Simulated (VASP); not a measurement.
Set up this calculation in VASP 6.6.1, as the native input.

- Task: single point
- Functional: PBE
- Dispersion: D3(BJ)
- Potentials or basis: VASP PAW PBE potentials, release 64 (Ge_d, Sb, Te)
- Cutoff: 500 eV
- k mesh: 8 × 8 × 8
- Occupations: gaussian, width 0.1 eV
- Spin: no spin polarisation
- Dipole correction: no
- Further INCAR settings: ALGO = Normal; EDIFF = 1e-06; NBANDS = 33

The structure of GeSb2Te4 lies in POSCAR:

```
GeSb2Te4
1.0
   -3.0168449650      3.0168449650      5.9465634669
    3.0168449650     -3.0168449650      5.9465634669
    3.0168449650      3.0168449650     -5.9465634669
Ge Sb Te
1 2 4
Direct
    0.0000000000      0.0000000000      0.0000000000
    0.5000000000      0.5000000000      0.0000000000
    0.2500000000      0.7500000000      0.5000000000
    0.5085930822      0.0085930822      0.5000000000
    0.2453261389      0.2453261389      0.0000000000
    0.9914069178      0.4914069178      0.5000000000
    0.7546738611      0.7546738611      0.0000000000
```

One way to write it, as run:

INCAR

```
SYSTEM = GeSb2Te4
PREC = Accurate
ENCUT = 500
EDIFF = 1E-6
ISMEAR = 0
SIGMA = 0.1
LREAL = .FALSE.
LASPH = .TRUE.
NELM = 120
ALGO = Normal
ISIF = 2
LWAVE = .FALSE.
LCHARG = .FALSE.
GGA = PE
IVDW = 12
NBANDS = 33
GGA_COMPAT = .FALSE.
```

KPOINTS

```
Automatic mesh
0
G
  8 8 8
  0 0 0
```

Potentials or basis: VASP PAW PBE potentials, release 64 (Ge_d, Sb, Te).

Run with:

```bash
$ cat potpaw_PBE.64/Ge_d/POTCAR potpaw_PBE.64/Sb/POTCAR potpaw_PBE.64/Te/POTCAR > POTCAR
$ mpirun -np 1 vasp_std > vasp.out
```

It gave:

The pressure is -0.2 GPa and the band gap on the k mesh is zero (bands 24 and 25 overlap by 0.15 eV). The dispersion energy per atom is -0.425 eV.

Caveat: three body term missing; spin-orbit coupling is left out, which moves the levels of the heavy elements.

Wall time 11 min on 1 thread of Oxide Virtual Turin-like Processor, with other jobs on the host, peak memory 0.59 GiB.
